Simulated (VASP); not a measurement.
TmI4:

```
Tm I
1.0
    -2.78210    2.78210    6.73593
     2.78210   -2.78210    6.73593
     2.78210    2.78210   -6.73593
Tm I
1 4
Cartesian
  0.0000 0.0000 0.0000
  0.0000 0.0000 5.1193
  0.0000 0.0000 8.3526
  0.0000 2.7821 3.3680
  2.7821 0.0000 3.3680
```

The cell was generated, and may not be a known phase.

* Program: VASP 6.6.1
* Task: relaxation of cell and atoms
* Functional: PBE
* Potentials or basis: VASP PAW PBE potentials, release 64 (Tm_3, I), 4f in core
* Cutoff: 500 eV
* k mesh: 4 × 4 × 4
* Occupations: gaussian, width 0.2 eV
* Spin: no spin polarisation

At the start: pressure 0.8 GPa; volume 41.71 Å³/atom.

Task: How do energy, volume and symmetry change on relaxing?

Result: Over 4 steps the energy falls by 81.8 meV/atom and the volume is 46.08 Å³/atom (+10.5 %); space group I4/mmm (No. 139, to 0.1 Å) before and after.

The path:
```csv
step,energy change (eV),largest force (eV/Å),pressure (GPa),volume (Å³)
1,0.0000,1.4032,0.76,208.55
2,-0.1958,1.0776,0.13,214.59
3,-0.4082,0.1601,-0.27,229.07
4,-0.4092,0.0311,-0.23,230.39
```

Final structure:
```cif
data_structure
_symmetry_space_group_name_H-M 'P 1'
_symmetry_Int_Tables_number 1
_cell_length_a 7.9082
_cell_length_b 7.9082
_cell_length_c 7.9082
_cell_angle_alpha 136.618
_cell_angle_beta 136.618
_cell_angle_gamma 63.026
_cell_volume 230.39
loop_
_atom_site_label
_atom_site_type_symbol
_atom_site_fract_x
_atom_site_fract_y
_atom_site_fract_z
_atom_site_occupancy
Tm1 Tm 0.00000 0.00000 0.00000 1
I1 I 0.39782 0.39782 0.00000 1
I2 I 0.60218 0.60218 0.00000 1
I3 I 0.75000 0.25000 0.50000 1
I4 I 0.25000 0.75000 0.50000 1
```

Caveat: an odd number of electrons without spin polarisation forces a metal; a magnetic or distorted state may lie lower; the run has no spin polarisation.

Cost: the PBE cell relaxation behind this (5 atoms in its input) took 4.8 min (wall time) on one MPI rank of AMD EPYC 9R45 (Zen 5). The command was `mpirun -np 1 vasp_std > vasp.out`. The host was shared, so the time is rough.
